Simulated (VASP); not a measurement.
Write the native input for VASP 6.6.1 that does the following.

```yaml
Task: single point
Functional: PBE
Potentials_or_basis: VASP PAW PBE potentials, release 64 (W_sv, Ge_d)
Cutoff: 500 eV
k_mesh: 12 × 12 × 12
Occupations: fermi-dirac, width 0.08 eV
Spin: no spin polarisation
Dipole_correction: no
Further_INCAR_settings: ALGO = Normal; EDIFF = 1e-06; NBANDS = 21
```

The structure of GeW (zincblende type) lies in POSCAR:

```
GeW
1.0
    0.0000000000      2.4718489145      2.4718489145
    2.4718489145      0.0000000000      2.4718489145
    2.4718489145      2.4718489145      0.0000000000
W Ge
1 1
Direct
    0.0000000000      0.0000000000      0.0000000000
    0.2500000000      0.2500000000      0.2500000000
```

One way to write it, as run:

INCAR

```
PREC = Accurate
ENCUT = 500
EDIFF = 1E-6
ISMEAR = -1
SIGMA = 0.08
LREAL = False
LASPH = True
NELM = 120
ALGO = Normal
ISIF = 2
LWAVE = False
LCHARG = True
GGA = PE
LELF = True
LVHAR = True
NBANDS = 21
GGA_COMPAT = False
```

KPOINTS

```
Automatic mesh
0
Gamma
  12 12 12
```

Potentials or basis: VASP PAW PBE potentials, release 64 (W_sv, Ge_d).

The run is started by

```console
$ cat potpaw_PBE.64/W_sv/POTCAR potpaw_PBE.64/Ge_d/POTCAR > POTCAR
$ mpirun -np 1 vasp_std > vasp.out
```

Results of the run:

```json
{"Pressure": "112.1 GPa", "Band gap on the k mesh": "zero (bands 14 and 15 overlap by 1.01 eV)"}
```

Caveat: the cell stands under pressure; spin-orbit coupling is left out, which moves the levels of the heavy elements.

Wall time 41 s on 1 thread of Intel(R) Xeon(R) Processor (Emerald Rapids), with other jobs on the host, peak memory 0.19 GiB.
